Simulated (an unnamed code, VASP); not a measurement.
## Mo: VASP beside the unnamed code

```xyz
1
Lattice="2.5987 0.0000 0.0000 -1.2994 2.2506 0.0000 0.0000 0.0000 2.5552" Properties=species:S:1:pos:R:3 pbc="T T T"
Mo    0.0000    0.0000    1.2776
```

Change from the starting cell: strain -0.0500 x Voigt [1, 1, 0, 0, 0, 0], atoms carried along.

Alike in both runs: task single point; functional r2SCAN; k mesh 18 × 18 × 18; occupations gaussian, width 0.15 eV; no spin polarisation.

|  | VASP | unnamed code |
| --- | --- | --- |
| version | VASP 6.6.1 | unnamed code |
| potentials or method | VASP PAW PBE potentials, release 64 (Mo_sv) | scalar-relativistic, plane waves, PAW |
| plane-wave cutoff (eV) | 520 | 500 |
| valence electrons in the cell | 14 | 14 |

|  | VASP | unnamed code | unnamed code less VASP |
| --- | --- | --- | --- |
| gap on the k mesh at the Fermi level (eV) | none | none | - |
| pressure (GPa) | 31.5 | 29.8 | -1.63 |
| traceless stress, the component that is largest in VASP (GPa) | -22.25 | -22.09 | +0.159 |

VASP's potentials were made for PBE, not for r2SCAN. A gap of «none» marks a metal or a gap that the smearing closes. Both programs put the cell under a high pressure, so it lies far from rest at this level.

How long it took:

- unnamed code: 12 s of wall time on 1 thread of an AMD EPYC 7R43 (Zen 3), started by `dft run input.yaml --threads 1 --pin off --max-ram 2560MiB --backend cpu --events-out ev --progress --plain --runs-dir out`.

Each run was timed once on a shared host, so it is rough. A time includes anything else that the run computed. The unnamed code was a development build. These times show the scale of the cost.
